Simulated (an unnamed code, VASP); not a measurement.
AlN: VASP beside the unnamed code

File INCAR:

```
SYSTEM = AlN
PREC = Accurate ; ENCUT = 600
EDIFF = 1E-6 ; ISMEAR = 0
SIGMA = 0.02 ; LREAL = .FALSE.
LASPH = .TRUE. ; NELM = 120
ALGO = Normal ; ISIF = 2
LWAVE = .FALSE. ; LCHARG = .FALSE.
GGA = PS ; NBANDS = 16
GGA_COMPAT = .FALSE.
```

KPOINTS

```
Automatic mesh
0
G
  12 12 6
  0 0 0
```

POSCAR

```
AlN
1.0
    3.6456974922      0.0000000000      0.0000000000
   -1.8228487461      3.1572666427      0.0000000000
    0.0000000000      0.0000000000      5.9915857562
Al N
2 2
Direct
    0.3333333300      0.6666666700      0.0006830000
    0.6666666700      0.3333333300      0.5006830000
    0.3333333300      0.6666666700      0.3753170000
    0.6666666700      0.3333333300      0.8753170000
```

Input for the unnamed code:

```yaml
crystal:
  lattice:
    - [3.6456974922, 0.0, 0.0]
    - [-1.8228487461, 3.1572666427, 0.0]
    - [0.0, 0.0, 5.9915857562]
  atoms:
    - { symbol: Al, position: [0.33333333, 0.66666667, 0.000683] }
    - { symbol: Al, position: [0.66666667, 0.33333333, 0.500683] }
    - { symbol: "N", position: [0.33333333, 0.66666667, 0.375317] }
    - { symbol: "N", position: [0.66666667, 0.33333333, 0.875317] }
basis:
  ecutwfc: 420
kpoints:
  mp_grid: { grid: [12, 12, 6] }
hamiltonian:
  xc: pbesol
scf:
  occupations: { method: gaussian, width: 0.02 }
output:
  forces: true
  stress: true
  eigenvalues: true
  populations: true
```

Alike in both runs: task single point; functional PBEsol; k mesh 12 × 12 × 6; occupations gaussian, width 0.02 eV; no spin polarisation.

```csv
,VASP,unnamed code
version,VASP 6.6.1,unnamed code
potentials or method,"VASP PAW PBE potentials, release 64 (Al, N), cutoff 600 eV","scalar-relativistic, plane waves, PAW"
valence electrons in the cell,16,16
```

|  | VASP | unnamed code | unnamed code less VASP |
| --- | --- | --- | --- |
| gap on the k mesh at the Fermi level (eV) | 0.50 | 0.50 | -0.003 |
| least direct gap on the mesh (eV) | 0.50 | 0.50 | -0.003 |
| pressure (GPa) | -36.3 | -36.2 | +0.14 |
| traceless stress, the component that is largest in VASP (GPa) | -1.07 | -1.07 | +0.002 |
| rms of the force components (eV/Å) | 0.091 | 0.091 | +0.0002 |

VASP's potentials were made for PBE, not for PBEsol. Atom by atom the forces differ by 0.000 eV/Å (rms over components). Both programs put the cell under strong tension, so it lies far from rest at this level. With one functional, cell and mesh, what is left measures potentials, basis and numerics.

Noted on VASP's run: the cell as given lies far from equilibrium.

How long it took:

- unnamed code: 12 s of wall time on 1 thread (processor not recorded), started by `dft run input.yaml --threads 1 --pin off --max-ram 1331MiB --backend cpu --events-out ev --progress --plain --runs-dir out`.

Each time is that of a single run on a shared host, so it is rough. A time includes anything else that the run computed. The unnamed code was a development build.
